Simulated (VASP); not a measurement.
Runs of VASP 6.6.1 on SnO. The structure is that of space group Pmn2_1 (No. 31), or close to it. The cells are those of the table. 

```csv
cell,gap on the mesh (eV),pressure (GPa),largest force (eV/Å)
"a = 3.310, b = 5.597, c = 4.165 Å, 4 atoms",1.73,0.7,0.15
"a = 3.377, b = 5.712, c = 4.250 Å, 4 atoms",(b),-4.0,0.78
"a = 3.287, b = 5.558, c = 4.136 Å, 4 atoms",1.70,2.7,0.42
"a = 3.355, b = 5.674, c = 4.222 Å, 4 atoms",1.79,(a),0.51
"a = 3.332, b = 5.636, c = 4.194 Å, 4 atoms",1.76,-1.1,0.22
```

Alike in all rows: task single point; level r2SCAN; potentials or basis VASP PAW PBE potentials, release 64 (Sn_d, O); no spin polarisation; k mesh 8 × 5 × 6; cutoff (eV) 520; smearing fermi-dirac 0.05 eV.

Fill in the values left out.

(a) -2.6; (b) 1.82.

Caveats: the PAW data sets were made with another functional, which shifts forces and pressure a little; spin-orbit coupling is left out, which moves the levels of the heavy elements; the cell stands under tension (at least some runs).

A k mesh can miss the band edges, and the runs leave out spin-orbit coupling on Sn.

Cost: 5 timed runs behind this (r2SCAN single point; inputs of 4 atoms) took 5.9 to 8.1 min of wall time each (median 6.8 min), on one MPI rank of virtual AMD Turin. Launch command: `mpirun -np 1 vasp_std > vasp.out`. The hosts were shared with other jobs, which can slow a run.
